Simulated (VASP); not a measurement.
# Ir3S in VASP: a series of runs, part 2 of 3

VASP 6.6.1.

## (3) Single point, LDA

File INCAR:

```
SYSTEM = Ir3S
  ALGO = Normal
  DIPOL = 0.5 0.5 0.364
  EDIFF = 1E-6
  ENCUT = 400
  GGA_COMPAT = .False.
  IDIPOL = 3
  ISIF = 2
  ISMEAR = 0
  LASPH = .True.
  LCHARG = .False.
  LDIPOL = .True.
  LREAL = .False.
  LWAVE = .False.
  NBANDS = 24
  NELM = 120
  NELMDL = -8
  PREC = Accurate
  SIGMA = 0.1
```

File KPOINTS:

```
k-points
0
Gamma
  12 12 1
  0 0 0
```

File POSCAR:

```
Ir3S
1.0
    2.7367600872      0.0000000000      0.0000000000
   -1.3683800436      2.3701037596      0.0000000000
    0.0000000000      0.0000000000     19.8425800674
Ir S
3 1
Direct
    0.6666666667      0.3333333333      0.2015866881
    0.3333333333      0.6666666666      0.3110139949
    0.0000000000      0.0000000000      0.4204382716
    0.0000000000      0.5000000000      0.5213402556
```

Potentials or basis: VASP PAW LDA potentials, release 64 (Ir, S).

On the command line:

```bash
$ cat potpaw_LDA.64/Ir/POTCAR potpaw_LDA.64/S/POTCAR > POTCAR
$ mpirun -np 1 vasp_std > vasp.out
```

OUTCAR:

```text
SYSTEM = Ir3S
   EDIFF = 1E-6
   ENCUT = 400
   ISIF = 2
   ISMEAR = 0
   LASPH = .True.
   LREAL = .False.
   NELM = 120
   NELMDL = -8
   PREC = Accurate

 ion  position               nearest neighbor table
   1  0.667  0.333  0.202-   2 2.69   2 2.69   2 2.69
   2  0.333  0.667  0.311-   3 2.69   3 2.69   3 2.69   1 2.69   1 2.69   1 2.69
   3  0.000  0.000  0.420-   4 2.43   4 2.43   2 2.69   2 2.69   2 2.69   4 3.10   4 3.10
   4  0.000  0.500  0.521-   3 2.43   3 2.43   3 3.10   3 3.10

  LATTYP: Found a hexagonal cell.
 ALAT       =     2.7367600872
 C/A-ratio  =     7.2503907669

  Lattice vectors:

 A1 = (   2.7367600872,   0.0000000000,   0.0000000000)
 A2 = (  -1.3683800436,   2.3701037596,   0.0000000000)
 A3 = (   0.0000000000,   0.0000000000,  19.8425800674)

Analysis of symmetry for initial positions (statically):
=====================================================================
 Subroutine PRICEL returns:
 Original cell was already a primitive cell.

 Routine SETGRP: Setting up the symmetry group for a
 hexagonal supercell.

 Subroutine GETGRP returns: Found  2 space group operations
 (whereof  2 operations were pure point group operations)
 out of a pool of 24 trial point group operations.

The static configuration has the point symmetry C_1h.

Analysis of symmetry for dynamics (positions and initial velocities):
=====================================================================
 Subroutine PRICEL returns:
 Original cell was already a primitive cell.

 Routine SETGRP: Setting up the symmetry group for a
 hexagonal supercell.

 Subroutine GETGRP returns: Found  2 space group operations
 (whereof  2 operations were pure point group operations)
 out of a pool of 24 trial point group operations.

The dynamic configuration has the point symmetry C_1h.

 Subroutine INISYM returns: Found  2 space group operations
 (whereof  2 operations are pure point group operations),
 and found     1 'primitive' translations

----------------------------------------------------------------------------------------

                                     Primitive cell

  volume of cell :     128.7070

  direct lattice vectors                    reciprocal lattice vectors
     2.736760087  0.000000000  0.000000000     0.365395566  0.210961228  0.000000000
    -1.368380044  2.370103760  0.000000000     0.000000000  0.421922456  0.000000000
     0.000000000  0.000000000 19.842580067     0.000000000  0.000000000  0.050396672

  length of vectors
     2.736760087  2.736760087 19.842580067     0.421922456  0.421922456  0.050396672

  position of ions in fractional coordinates (direct lattice)
     0.666666667  0.333333333  0.201586688
     0.333333333  0.666666667  0.311013995
     0.000000000  0.000000000  0.420438272
     0.000000000  0.500000000  0.521340256

  ion indices of the primitive-cell ions
   primitive index   ion index
                 1           1
                 2           2
                 3           3
                 4           4

----------------------------------------------------------------------------------------

 KPOINTS: k-points

Automatic generation of k-mesh.
[... 45 lines left out ...]
 -0.083333  0.416667  0.000000      4.000000
 -0.416667  0.333333  0.000000      4.000000
 [... further k-points ...]
   k-points           NKPTS =     43   k-points in BZ     NKDIM =     43   number of bands    NBANDS=     24
   number of dos      NEDOS =    301   number of ions     NIONS =      4
   total plane-waves  NPLWV =  45360
   dimension x,y,z NGX =    18 NGY =   18 NGZ =  140
   dimension x,y,z NGXF=    36 NGYF=   36 NGZF=  280
   ions per type =               3   1
   NGX,Y,Z   is equivalent  to a cutoff of  10.93, 10.93, 11.73 a.u.
   NGXF,Y,Z  is equivalent  to a cutoff of  21.87, 21.87, 23.46 a.u.
 SYSTEM =  Ir3S
   PREC   = accura    normal or accurate (medium, high low for compatibility)
   ISTART =      0    job   : 0-new  1-cont  2-samecut
   ICHARG =      2    charge: 1-file 2-atom 10-const
   ISPIN  =      1    spin polarized calculation?
   LNONCOLLINEAR =      F non collinear calculations
   LSORBIT =      F    spin-orbit coupling
   LASPH  =      T    aspherical Exc in radial PAW
   ENCUT  =  400.0 eV  29.40 Ry    5.42 a.u.   4.46  4.46 32.36*2*pi/ulx,y,z
   NELM   =    120;   NELMIN=  2; NELMDL= -8     # of ELM steps
   EDIFF  = 0.1E-05   stopping-criterion for ELM
   LREAL  =      F    real-space projection
   EDIFFG = 0.1E-04   stopping-criterion for IOM
   NSW    =      0    number of steps for IOM
   IBRION =     -1    ionic relax: 0-MD 1-quasi-New 2-CG
   NFREE  =      0    steps in history (QN), initial steepest desc. (CG)
   ISIF   =      2    stress and relaxation
   ISYM   =      2    0-nonsym 1-usesym 2-fastsym
   POTIM  = 0.5000    time-step for ionic-motion
   TEBEG  =    0.0;   TEEND  =   0.0 temperature during run
   PSTRESS=    0.0 pullay stress
   NELECT =      33.0000    total number of electrons
   NUPDOWN=      -1.0000    fix difference up-down
   EMIN   =  10.00;   EMAX   =-10.00  energy-range for DOS
   EFERMI =   0.00;   METHOD = LEGACY
   ISMEAR =     0;   SIGMA  =   0.10  broadening in eV -4-tet -1-fermi 0-gaus
   EFERMI_NEDOS =   21; number of points for ismear=-14 and -15
   IALGO  =     38    algorithm
   IMIX   =      4    mixing-type and parameters
     AMIX     =   0.40;   BMIX     =  1.00
     AMIX_MAG =   1.60;   BMIX_MAG =  1.00
  volume/ion in A,a.u.               =      32.18       217.14
  Fermi-wavevector in a.u.,A,eV,Ry     =   1.040029  1.965370 14.716879  1.081660
  Thomas-Fermi vector in A             =   2.174586
   LORBIT       =      0    0 simple, 1 ext, 2 COOP (PROOUT), +10 PAW based schemes
   GGA     = CA    functional components
   LHFCALC =     F    Hartree Fock is set to
   AEXX    =    0.0000 exact exchange contribution
   IVDW    =     0    specifies the selected vdW correction
   LEPSILON=     F    determine dielectric tensor
   LRPA    =     F    only Hartree local field effects (RPA)
 non-spin polarized calculation
 Gauss-broadening in eV      SIGMA  =   0.10
  energy-cutoff  :      400.00
  volume of cell :      128.71
 maximum number of plane-waves:      2385
 NGX is ok and might be reduce to    18
   NGX =  9   NGY =  9   NGZ = 65

 dipolmoment           0.000000      0.000000      0.022020 electrons x Angstroem

 number of electron      33.0000006 magnetization

 dipolmoment           0.000000      0.000000     -0.041272 electrons x Angstroem

 Free energy of the ion-electron system (eV)
  ---------------------------------------------------
  ext. energy  EPLUGINS =         0.00000000
  ---------------------------------------------------
  free energy    TOTEN  =       -33.68885097 eV

  energy without entropy =      -33.67299086  energy(sigma->0) =      -33.68092092

 E-fermi :   1.4853     XC(G=0):  -6.8223

 val. band max:        1.4767073034   @ k =  -0.1667   0.3333   0.0000
 cond. band min:       1.4947665639   @ k =   0.1667   0.1667   0.0000
 fundamental gap:      0.0180592604
 Fermi energy:         1.4852635003

 k-point     1 :       0.0000    0.0000    0.0000
  band No.  band energies     occupation
      1     -15.0347      2.00000
      2      -8.7888      2.00000
      3      -7.2298      2.00000
      4      -6.2978      2.00000
      5      -4.0652      2.00000
      6      -2.5300      2.00000
[... 637 lines left out ...]
     23       8.0239      0.00000
     24       9.2195      0.00000

 [... further k-points ...]

------------------------ aborting loop because EDIFF is reached ----------------------------------------

 vacuum level on the upper side and lower side of the slab       (xc-potential included)        -0.757         0.305

  FORCE on cell =-STRESS in cart. coord.  units (eV):
  Direction    XX          YY          ZZ          XY          YZ          ZX
  --------------------------------------------------------------------------------------
  -------------------------------------------------------------------------------------
  Total       -2.8895588     -3.1322213     -1.6686237      0.2101520     -0.2486602     -0.4306923
  in kB      -35.9699541    -38.9906790    -20.7714471      2.6160245     -3.0953848     -5.3613657
  external PRESSURE =     -31.9106934 kB  Pullay stress =       0.0000000 kB

 VOLUME and BASIS-vectors are now :
 -----------------------------------------------------------------------------
  energy-cutoff  :      400.00
  volume of cell :      128.71
      direct lattice vectors                 reciprocal lattice vectors
     2.736760087  0.000000000  0.000000000     0.365395566  0.210961228  0.000000000
    -1.368380044  2.370103760  0.000000000     0.000000000  0.421922456  0.000000000
     0.000000000  0.000000000 19.842580067     0.000000000  0.000000000  0.050396672

 POSITION                                       TOTAL-FORCE (eV/Angst)
 -----------------------------------------------------------------------------------
      1.36838      0.79003      4.00000         0.094340      0.054467      0.494603
     -0.00000      1.58007      6.17132        -0.033950     -0.019601     -0.630890
      0.00000      0.00000      8.34258        -0.013117     -0.007573      0.579747
     -0.68419      1.18505     10.34474        -0.047273     -0.027293     -0.443460
 -----------------------------------------------------------------------------------
    total drift:                               -0.000047     -0.000027      0.000212

  FREE ENERGIE OF THE ION-ELECTRON SYSTEM (eV)
  ---------------------------------------------------
  free  energy   TOTEN  =       -33.6888509715 eV

  energy  without entropy=      -33.6729908619  energy(sigma->0) =      -33.68092092

 vacuum level on the upper side and lower side of the slab         6.044         7.176
```

stdout:

```text
POSCAR found type information on POSCAR IrS
 POSCAR found :  2 types and       4 ions
 scaLAPACK will be used
 LDA part: xc-table for (Slater(with rela. corr.)+CA(PZ))
 , standard interpolation
 POSCAR, INCAR and KPOINTS ok, starting setup
 FFT: planning ... GRIDC
 FFT: planning ... GRID_SOFT
 FFT: planning ... GRID
 WAVECAR not read
 entering main loop
```

Run time: 4 min. Hardware: 1 thread of Intel Xeon (Emerald Rapids), shared host; peak memory 0.22 GiB.

What came out:

```
Free energy            : -33.6889 eV
Largest force          : 0.632 eV/Å
Band gap on the k mesh : zero (an odd number of electrons rules out a gap without spin polarisation)
```

Forces in eV/Å, atoms in the order of the input:
```
Ir   0.094  0.054  0.495
Ir  -0.034 -0.020 -0.631
Ir  -0.013 -0.008  0.580
S   -0.047 -0.027 -0.443
```

Caveat: spin-orbit coupling is left out, which moves the levels of the heavy elements.

## (4) Single point, PBE

File INCAR:

```
SYSTEM = Ir3S
PREC = Accurate
ENCUT = 400
EDIFF = 1E-6
ISMEAR = 0
SIGMA = 0.1
LREAL = .False.
LASPH = .True.
NELM = 120
ALGO = Normal
ISIF = 2
LWAVE = .False.
LCHARG = .True.
LDIPOL = .True.
IDIPOL = 3
DIPOL = 0.5 0.5 0.366
GGA = PE
LELF = .True.
LVHAR = .True.
LVACPOTAV = .True.
NBANDS = 24
GGA_COMPAT = .False.
NELMDL = -8
```

File KPOINTS:

```
Automatic mesh
0
Gamma
  12 12 1
  0 0 0
```

Edit POSCAR of step 3 so:

```diff
@@ -11,2 +11,2 @@
     0.0000000000      0.0000000000      0.4204382716
-    0.0000000000      0.5000000000      0.5213402556
+    0.3333333333      0.1666666666      0.5319711749
```

Potentials or basis: VASP PAW PBE potentials, release 64 (Ir, S).

On the command line:

```bash
$ cat potpaw_PBE.64/Ir/POTCAR potpaw_PBE.64/S/POTCAR > POTCAR
$ mpirun -np 1 vasp_std > vasp.out
```

Wall time 3.9 min (1 thread of Intel Xeon 8481C, shared host); peak memory 0.25 GiB.

It converged, with:

| Quantity | Value |
| --- | --- |
| Free energy | -28.8275 eV |
| Largest force | 0.850 eV/Å |
| Band gap on the k mesh | zero (an odd number of electrons rules out a gap without spin polarisation) |

Forces on the atoms (eV/Å):
```
Ir  -0.121 -0.070 -0.241
Ir   0.058  0.034 -0.017
Ir   0.706  0.407  0.241
S   -0.643 -0.371  0.017
```

Levels at points of the mesh, in eV from the Fermi level:
```
           k point  band 14  band 15  band 16  band 17  band 18  band 19  band 20  band 21
(0.00, 0.00, 0.00)    -1.26    -1.22    -0.64    -0.60    -0.24     0.57     0.58     2.82
(0.50, 0.00, 0.00)     0.03     0.44     0.79     1.22     1.29     1.54     2.38     2.96
(0.00, 0.50, 0.00)     0.29     0.46     0.84     0.93     1.26     1.43     1.53     3.33
```

Caveat: spin-orbit coupling is left out, which moves the levels of the heavy elements.

[end of part 2 of 3]

The gap in the log of VASP goes by the Fermi energy; the results here count the filled bands.